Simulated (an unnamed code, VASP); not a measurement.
## HPb: VASP beside the unnamed code

```
CELL_PARAMETERS angstrom
4.66623 0.00000 0.00000
-2.33311 4.04107 0.00000
0.00000 0.00000 20.42180
ATOMIC_POSITIONS crystal
Pb 0.33333 0.66667 0.47994
Pb 0.66667 0.33333 0.52006
H 0.33333 0.66667 0.39174
H 0.66667 0.33333 0.60826
```

Change from the starting cell: plane stretched by 0.95, LAPW.

Alike in both runs: task single point; functional PBEsol; k mesh 12 × 12 × 1; occupations fermi-dirac, width 0.05 eV; no spin polarisation.

|  | VASP | unnamed code |
| --- | --- | --- |
| version | VASP 6.6.1 | unnamed code |
| potentials or method | VASP PAW PBE potentials, release 64 (Pb_d, H), cutoff 520 eV | all-electron LAPW, scalar-relativistic |

The unnamed code gave:

| Property | Result |
| --- | --- |
| rms of the force components (eV/Å) | 0.248 |

Question: What did VASP give for the same quantities?

Answer: rms of the force components (eV/Å): 0.253.

VASP's potentials were made for PBE, not for PBEsol. Atom by atom the forces differ by 0.006 eV/Å (rms over components). The unnamed code ran all-electron here, and VASP with PAW potentials.

Spin-orbit coupling is off throughout.

Cost of the runs:

|  | VASP | unnamed code |
| --- | --- | --- |
| wall time | not given | 184 s |
| run on | 1 core | 2 threads |
| processor | Intel Xeon 6975P-C | Arm Neoverse V2 |
| launch command | `mpirun -np 1 vasp_std > vasp.out` | `dft run input.yaml --threads 2 --pin off --max-ram 5120MiB --backend cpu --events-out ev --progress --plain --runs-dir out` |

Each run was timed once on a shared host, so it is rough. A time includes anything else that the run computed. The unnamed code was a development build. These times show the scale of the cost.
